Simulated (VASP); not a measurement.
# Ti (Fm-3m) in VASP: further runs

The runs below take Ti through single point, with LDA.

Everything below comes from runs of VASP 6.6.1. Logs are shortened: lines on timing, memory, paths and dates and some standing lists are left out, and cuts for length are marked.

### Step 1. The cell of the first run

The structure is cubic, space group Fm-3m (No. 225). The conventional cell has a = 4.228 Å, b = 4.228 Å, c = 4.228 Å, α = 90.00°, β = 90.00°, γ = 90.00°. Within 3.9 Å of Ti (site symmetry m-3m) lie 12 Ti at 2.99 Å.

This isn't the form of Ti at room conditions, which is hcp.

### Step 2. Single point, LDA, collinear spin (18.89 Å³/atom)

Contents of INCAR:

```
ALGO = Normal
EDIFF = 1E-7
ENCUT = 520
ISIF = 2
ISMEAR = 0
ISPIN = 2
LASPH = T
LCHARG = F
LMAXMIX = 4
LORBIT = 11
LREAL = F
LWAVE = F
MAGMOM = 0.625
NBANDS = 16
NELM = 150
NUPDOWN = 0.625
PREC = Accurate
SIGMA = 0.15
```

Contents of KPOINTS:

```
k-points
0
Gamma
  22 22 22
```

Contents of POSCAR:

```
Ti
1.0
    0.0000000000      2.1140031667      2.1140031667
    2.1140031667      0.0000000000      2.1140031667
    2.1140031667      2.1140031667      0.0000000000
Ti
1
Direct
    0.0000000000      0.0000000000      0.0000000000
```

Potentials or basis: VASP PAW LDA potentials, release 64 (Ti_sv).

Run with:

```console
$ cat potpaw_LDA.64/Ti_sv/POTCAR > POTCAR
$ mpirun -np 1 vasp_std > vasp.out
```

OUTCAR:

```text
EDIFF = 1E-7
   ENCUT = 520
   ISIF = 2
   ISMEAR = 0
   ISPIN = 2
   LASPH = T
   LORBIT = 11
   LREAL = F
   NELM = 150
   NUPDOWN = 0.625
   PREC = Accurate

 ion  position               nearest neighbor table
   1  0.000  0.000  0.000-

  LATTYP: Found a face centered cubic cell.
 ALAT       =     4.2280063334

  Lattice vectors:

 A1 = (   0.0000000000,   2.1140031667,   2.1140031667)
 A2 = (   2.1140031667,   0.0000000000,   2.1140031667)
 A3 = (   2.1140031667,   2.1140031667,   0.0000000000)

Analysis of symmetry for initial positions (statically):
=====================================================================
 Subroutine PRICEL returns:
 Original cell was already a primitive cell.

 Routine SETGRP: Setting up the symmetry group for a
 face centered cubic supercell.

 Subroutine GETGRP returns: Found 48 space group operations
 (whereof 48 operations were pure point group operations)
 out of a pool of 48 trial point group operations.

The static configuration has the point symmetry O_h .

Analysis of symmetry for dynamics (positions and initial velocities):
=====================================================================
 Subroutine PRICEL returns:
 Original cell was already a primitive cell.

 Routine SETGRP: Setting up the symmetry group for a
 face centered cubic supercell.

 Subroutine GETGRP returns: Found 48 space group operations
 (whereof 48 operations were pure point group operations)
 out of a pool of 48 trial point group operations.

The dynamic configuration has the point symmetry O_h .

Analysis of structural, dynamic, and magnetic symmetry:
=====================================================================
 Subroutine PRICEL returns:
 Original cell was already a primitive cell.

 Routine SETGRP: Setting up the symmetry group for a
 face centered cubic supercell.

 Subroutine GETGRP returns: Found 48 space group operations
 (whereof 48 operations were pure point group operations)
 out of a pool of 48 trial point group operations.

The overall configuration has the point symmetry O_h .

 Subroutine INISYM returns: Found 48 space group operations
 (whereof 48 operations are pure point group operations),
 and found     1 'primitive' translations

----------------------------------------------------------------------------------------

                                     Primitive cell

  volume of cell :      18.8950

  direct lattice vectors                    reciprocal lattice vectors
     0.000000000  2.114003167  2.114003167    -0.236518094  0.236518094  0.236518094
     2.114003167  0.000000000  2.114003167     0.236518094 -0.236518094  0.236518094
     2.114003167  2.114003167  0.000000000     0.236518094  0.236518094 -0.236518094

  length of vectors
     2.989651949  2.989651949  2.989651949     0.409661356  0.409661356  0.409661356

  position of ions in fractional coordinates (direct lattice)
     0.000000000  0.000000000  0.000000000

  ion indices of the primitive-cell ions
   primitive index   ion index
                 1           1

----------------------------------------------------------------------------------------

 KPOINTS: k-points

Automatic generation of k-mesh.
 Grid dimensions read from file:
 generate k-points for:   22   22   22

 Generating k-lattice:

  Cartesian coordinates                     Fractional coordinates (reciprocal lattice)
    -0.010750822  0.010750822  0.010750822     0.045454545  0.000000000  0.000000000
     0.010750822 -0.010750822  0.010750822     0.000000000  0.045454545  0.000000000
     0.010750822  0.010750822 -0.010750822     0.000000000  0.000000000  0.045454545

  Length of vectors
     0.018620971  0.018620971  0.018620971

  Shift w.r.t. Gamma in fractional coordinates (k-lattice)
     0.000000000  0.000000000  0.000000000

 Subroutine IBZKPT returns following result:
 ===========================================

 Found    328 irreducible k-points:

 Following reciprocal coordinates:
            Coordinates               Weight
  0.000000  0.000000  0.000000      1.000000
  0.045455  0.000000  0.000000      8.000000
  0.090909  0.000000  0.000000      8.000000
  0.136364  0.000000  0.000000      8.000000
  0.181818  0.000000  0.000000      8.000000
  0.227273  0.000000  0.000000      8.000000
[... 16 lines left out ...]
  0.500000  0.045455  0.000000     24.000000
 -0.454545  0.045455  0.000000     24.000000
 [... further k-points ...]
   k-points           NKPTS =    328   k-points in BZ     NKDIM =    328   number of bands    NBANDS=     16
   number of dos      NEDOS =    301   number of ions     NIONS =      1
   total plane-waves  NPLWV =  13824
   dimension x,y,z NGX =    24 NGY =   24 NGZ =   24
   dimension x,y,z NGXF=    48 NGYF=   48 NGZF=   48
   ions per type =               1
   NGX,Y,Z   is equivalent  to a cutoff of  13.35, 13.35, 13.35 a.u.
   NGXF,Y,Z  is equivalent  to a cutoff of  26.69, 26.69, 26.69 a.u.
 SYSTEM =  unknown system
   PREC   = accura    normal or accurate (medium, high low for compatibility)
   ISTART =      0    job   : 0-new  1-cont  2-samecut
   ICHARG =      2    charge: 1-file 2-atom 10-const
   ISPIN  =      2    spin polarized calculation?
   LNONCOLLINEAR =      F non collinear calculations
   LSORBIT =      F    spin-orbit coupling
   LASPH  =      T    aspherical Exc in radial PAW
   ENCUT  =  520.0 eV  38.22 Ry    6.18 a.u.   5.56  5.56  5.56*2*pi/ulx,y,z
   NELM   =    150;   NELMIN=  2; NELMDL= -5     # of ELM steps
   EDIFF  = 0.1E-06   stopping-criterion for ELM
   LREAL  =      F    real-space projection
   EDIFFG = 0.1E-05   stopping-criterion for IOM
   NSW    =      0    number of steps for IOM
   IBRION =     -1    ionic relax: 0-MD 1-quasi-New 2-CG
   NFREE  =      0    steps in history (QN), initial steepest desc. (CG)
   ISIF   =      2    stress and relaxation
   ISYM   =      2    0-nonsym 1-usesym 2-fastsym
   POTIM  = 0.5000    time-step for ionic-motion
   TEBEG  =    0.0;   TEEND  =   0.0 temperature during run
   PSTRESS=    0.0 pullay stress
   NELECT =      12.0000    total number of electrons
   NUPDOWN=       0.6250    fix difference up-down
   EMIN   =  10.00;   EMAX   =-10.00  energy-range for DOS
   EFERMI =   0.00;   METHOD = LEGACY
   ISMEAR =     0;   SIGMA  =   0.15  broadening in eV -4-tet -1-fermi 0-gaus
   EFERMI_NEDOS =   21; number of points for ismear=-14 and -15
   IALGO  =     38    algorithm
   IMIX   =      4    mixing-type and parameters
     AMIX     =   0.40;   BMIX     =  1.00
     AMIX_MAG =   1.60;   BMIX_MAG =  1.00
  volume/ion in A,a.u.               =      18.89       127.51
  Fermi-wavevector in a.u.,A,eV,Ry     =   1.407191  2.659205 26.942061  1.980186
  Thomas-Fermi vector in A             =   2.529475
   LORBIT       =     11    0 simple, 1 ext, 2 COOP (PROOUT), +10 PAW based schemes
   GGA     = CA    functional components
   LHFCALC =     F    Hartree Fock is set to
   AEXX    =    0.0000 exact exchange contribution
   IVDW    =     0    specifies the selected vdW correction
   LEPSILON=     F    determine dielectric tensor
   LRPA    =     F    only Hartree local field effects (RPA)
 spin polarized calculation
 Gauss-broadening in eV      SIGMA  =   0.15
  energy-cutoff  :      520.00
  volume of cell :       18.89
 maximum number of plane-waves:       532
   NGX = 11   NGY = 11   NGZ = 11

 number of electron      12.0000001 magnetization       0.6250000

 Free energy of the ion-electron system (eV)
  ---------------------------------------------------
  ext. energy  EPLUGINS =         0.00000000
  ---------------------------------------------------
  free energy    TOTEN  =        -8.31488764 eV

  energy without entropy =       -8.29408027  energy(sigma->0) =       -8.30448396

 E-fermi :   6.9979     XC(G=0): -11.3788

 val. band max:        7.2636877180   @ k =   0.1818   0.0000   0.0000
 cond. band min:       6.9987773439   @ k =   0.4091   0.1818   0.0909
 fundamental gap:     -0.2649103742
 Fermi energy:         7.2641705057

 spin component 1

 k-point     1 :       0.0000    0.0000    0.0000
  band No.  band energies     occupation
      1     -49.1863      1.00000
      2     -25.5042      1.00000
      3     -25.5042      1.00000
      4     -25.5042      1.00000
      5       1.1251      1.00000
      6       7.7330      0.00000
[... 8 lines left out ...]
     15      29.6583      0.00000
     16      30.1500      0.00000

 k-point     2 :       0.0455    0.0000    0.0000
  band No.  band energies     occupation
      1     -49.1844      1.00000
      2     -25.5151      1.00000
      3     -25.5056      1.00000
      4     -25.5056      1.00000
      5       1.1873      1.00000
      6       7.6963      0.00002
[... 8 lines left out ...]
     15      29.7781      0.00000
     16      30.1433      0.00000

 k-point     3 :       0.0909    0.0000    0.0000
  band No.  band energies     occupation
      1     -49.1791      1.00000
      2     -25.5470      1.00000
      3     -25.5097      1.00000
      4     -25.5097      1.00000
      5       1.3716      1.00000
      6       7.5927      0.00098
[... 8 lines left out ...]
     15      29.4279      0.00000
     16      30.0995      0.00000

 k-point     4 :       0.1364    0.0000    0.0000
  band No.  band energies     occupation
      1     -49.1706      1.00000
      2     -25.5970      1.00000
      3     -25.5161      1.00000
      4     -25.5161      1.00000
      5       1.6700      1.00000
      6       7.4399      0.04881
[... 8 lines left out ...]
     15      29.0000      0.00000
     16      29.9494      0.00000
[... 324 lines left out ...]
 k-point    22 :       0.4545    0.0455    0.0000
  band No.  band energies     occupation
      1     -49.0972      1.00000
      2     -26.0070      1.00000
      3     -25.5754      1.00000
      4     -25.5749      1.00000
      5       4.4905      1.00000
      6       7.2442      0.57478
[... 8 lines left out ...]
     15      28.1510      0.00000
     16      28.3488      0.00000

 k-point    23 :       0.5000    0.0455    0.0000
  band No.  band energies     occupation
      1     -49.0942      1.00000
      2     -26.0238      1.00000
      3     -25.5796      1.00000
      4     -25.5754      1.00000
      5       4.5754      1.00000
      6       7.3524      0.20270
[... 8 lines left out ...]
     15      28.2166      0.00000
     16      28.2346      0.00000

 k-point    24 :      -0.4545    0.0455    0.0000
  band No.  band energies     occupation
      1     -49.0948      1.00000
      2     -26.0203      1.00000
      3     -25.5811      1.00000
      4     -25.5730      1.00000
      5       4.5593      1.00000
      6       7.3372      0.24569
[... 8 lines left out ...]
     15      28.1045      0.00000
     16      28.3091      0.00000

 [... further k-points ...]

 spin component 2

 k-point     1 :       0.0000    0.0000    0.0000
  band No.  band energies     occupation
      1     -48.8322      1.00000
      2     -25.1509      1.00000
      3     -25.1509      1.00000
      4     -25.1509      1.00000
      5       1.4963      1.00000
      6       8.1304      0.00000
[... 8 lines left out ...]
     15      29.9637      0.00000
     16      30.5464      0.00000

 k-point     2 :       0.0455    0.0000    0.0000
  band No.  band energies     occupation
      1     -48.8304      1.00000
      2     -25.1618      1.00000
      3     -25.1523      1.00000
      4     -25.1523      1.00000
      5       1.5586      1.00000
      6       8.0939      0.00000
[... 8 lines left out ...]
     15      30.1217      0.00000
     16      30.5390      0.00000

 k-point     3 :       0.0909    0.0000    0.0000
  band No.  band energies     occupation
      1     -48.8250      1.00000
      2     -25.1936      1.00000
      3     -25.1564      1.00000
      4     -25.1564      1.00000
      5       1.7428      1.00000
      6       7.9907      0.00000
[... 8 lines left out ...]
     15      29.7970      0.00000
     16      30.4928      0.00000

 k-point     4 :       0.1364    0.0000    0.0000
  band No.  band energies     occupation
      1     -48.8166      1.00000
      2     -25.2435      1.00000
      3     -25.1628      1.00000
      4     -25.1628      1.00000
      5       2.0413      1.00000
      6       7.8383      0.00000
[... 8 lines left out ...]
     15      29.3786      0.00000
     16      30.3387      0.00000
[... 324 lines left out ...]
 k-point    22 :       0.4545    0.0455    0.0000
  band No.  band energies     occupation
      1     -48.7434      1.00000
      2     -25.6525      1.00000
      3     -25.2218      1.00000
      4     -25.2214      1.00000
      5       4.8878      1.00000
      6       7.5977      0.00000
[... 8 lines left out ...]
     15      28.4948      0.00000
     16      28.6984      0.00000

 k-point    23 :       0.5000    0.0455    0.0000
  band No.  band energies     occupation
      1     -48.7403      1.00000
      2     -25.6692      1.00000
      3     -25.2260      1.00000
      4     -25.2218      1.00000
      5       4.9762      1.00000
      6       7.6954      0.00000
[... 8 lines left out ...]
     15      28.5641      0.00000
     16      28.5806      0.00000

 k-point    24 :      -0.4545    0.0455    0.0000
  band No.  band energies     occupation
      1     -48.7409      1.00000
      2     -25.6658      1.00000
      3     -25.2275      1.00000
      4     -25.2194      1.00000
      5       4.9594      1.00000
      6       7.6827      0.00000
[... 8 lines left out ...]
     15      28.4499      0.00000
     16      28.6570      0.00000

 [... further k-points ...]
[... 5 lines left out ...]
  --------------------------------------------------------------------------------------
  -------------------------------------------------------------------------------------
  Total       -1.6705755     -1.6705755     -1.6705755     -0.0000000     -0.0000000      0.0000000
  in kB     -141.6543116   -141.6543116   -141.6543116     -0.0000000     -0.0000000      0.0000000
  external PRESSURE =    -141.6543116 kB  Pullay stress =       0.0000000 kB

 VOLUME and BASIS-vectors are now :
 -----------------------------------------------------------------------------
  energy-cutoff  :      520.00
  volume of cell :       18.89
      direct lattice vectors                 reciprocal lattice vectors
     0.000000000  2.114003167  2.114003167    -0.236518094  0.236518094  0.236518094
     2.114003167  0.000000000  2.114003167     0.236518094 -0.236518094  0.236518094
     2.114003167  2.114003167  0.000000000     0.236518094  0.236518094 -0.236518094

 POSITION                                       TOTAL-FORCE (eV/Angst)
 -----------------------------------------------------------------------------------
      0.00000      0.00000      0.00000         0.000000      0.000000      0.000000
 -----------------------------------------------------------------------------------
    total drift:                               -0.000000      0.000000     -0.000000

  FREE ENERGIE OF THE ION-ELECTRON SYSTEM (eV)
  ---------------------------------------------------
  free  energy   TOTEN  =        -8.3148876448 eV

  energy  without entropy=       -8.2940802656  energy(sigma->0) =       -8.30448396

 total charge

# of ion       s       p       d       tot
------------------------------------------
    1        2.235   6.098   1.864  10.197

 magnetization (x)

# of ion       s       p       d       tot
------------------------------------------
    1        0.003   0.038   0.383   0.424
```

Wall time 72 s (1 thread of Intel Xeon 6975P-C (Granite Rapids), shared host); peak memory 0.24 GiB.

Results:

| Property | Result |
| --- | --- |
| Free energy | -8.3149 eV |
| Pressure | -14.2 GPa |
| Net moment | 0.62 μB per cell |
| Site moments | Ti +0.42 μB |
| Valence electrons inside the program's atomic spheres | Ti 10.20 |

Caveat: the cell stands under tension; the total moment is fixed, so each spin has its own Fermi level and the state may be an excited one.

(Continued in part 2 of 2.)
